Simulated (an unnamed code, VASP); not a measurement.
**One calculation of Ce, two programs**

Contents of INCAR:

```
SYSTEM = Ce
PREC     = Accurate       ! precision mode
ENCUT    = 500            ! plane-wave cutoff, eV
EDIFF    = 1E-6           ! SCF threshold, eV
ISMEAR   = -1             ! smearing method
SIGMA    = 0.03           ! smearing width, eV
LREAL    = .False.        ! projectors in reciprocal space
LASPH    = .True.         ! aspherical terms in the spheres
NELM     = 200            ! most SCF steps
ALGO     = Normal         ! electronic algorithm
ISIF     = 2              ! what is computed and relaxed
LWAVE    = .False.        ! write WAVECAR
LCHARG   = .True.         ! write CHGCAR
LELF     = .True.         ! ELF
LVHAR    = .True.       
NBANDS   = 12             ! bands
GGA_COMPAT= .False.      
LMAXMIX  = 6              ! l up to which the mixer works
```

KPOINTS

```
Automatic mesh
0
Gamma
  12 12 12
  0 0 0
```

File POSCAR:

```
Ce
1.0
    0.0000000000      2.2649297842      2.2649297842
    2.2649297842      0.0000000000      2.2649297842
    2.2649297842      2.2649297842      0.0000000000
Ce
1
Direct
    0.0000000000      0.0000000000      0.0000000000
```

Input for the unnamed code:

```yaml
crystal:
  lattice:
    - [0.0, 2.2649297842, 2.2649297842]
    - [2.2649297842, 0.0, 2.2649297842]
    - [2.2649297842, 2.2649297842, 0.0]
  atoms:
    - { symbol: Ce, position: [0.0, 0.0, 0.0] }
hamiltonian:
  xc: lda
  pseudopotentials:
    kind: paw
    paw:
      Ce: "pseudopotentials/Ce.paw"
basis:
  ecutwfc: 420
  fft_grid_basis: typed
kpoints:
  mp_grid: { grid: [12, 12, 12], shift: [0, 0, 0] }
magnetization:
  spin_polarized: false
scf:
  occupations: { method: fermi_dirac, width: 0.03 }
  lower_state_search: "off"
output:
  stress: true
```

Alike in both runs: task single point; functional LDA; k mesh 12 × 12 × 12; occupations fermi-dirac, width 0.03 eV; no spin polarisation.

|  | VASP | unnamed code |
| --- | --- | --- |
| version | VASP 6.6.1 | unnamed code |
| potentials or method | VASP PAW LDA potentials, release 64 (Ce), cutoff 500 eV | plane waves (420 eV) with PAW, scalar-relativistic |
| valence electrons in the cell | 12 | 12 |

The unnamed code gave:

| Property | Result |
| --- | --- |
| pressure (GPa) | -0.3 |

Task: What did VASP give for the same quantities?

Result: Pressure (GPa): -0.9.

LDA's correlation is that of Perdew and Zunger in VASP and of Perdew and Wang (1992) in the unnamed code.

Spin-orbit coupling is off throughout.

Time and hardware:

|  | unnamed code | VASP |
| --- | --- | --- |
| wall time | 0.95 s | not given |
| run on | 2 threads | 1 core |
| processor | Arm Neoverse V1 | AMD EPYC 9R45 (Zen 5) |
| launch command | `dft run input.yaml --threads 2 --pin off --max-ram 5120MiB --backend cpu --events-out ev --progress --plain --runs-dir out` | `mpirun -np 1 vasp_std > vasp.out` |

Each run was timed once on a host shared with other jobs, which can slow it. A run may also have computed things that aren't shown. The unnamed code was a development build. These times show the scale of the cost.
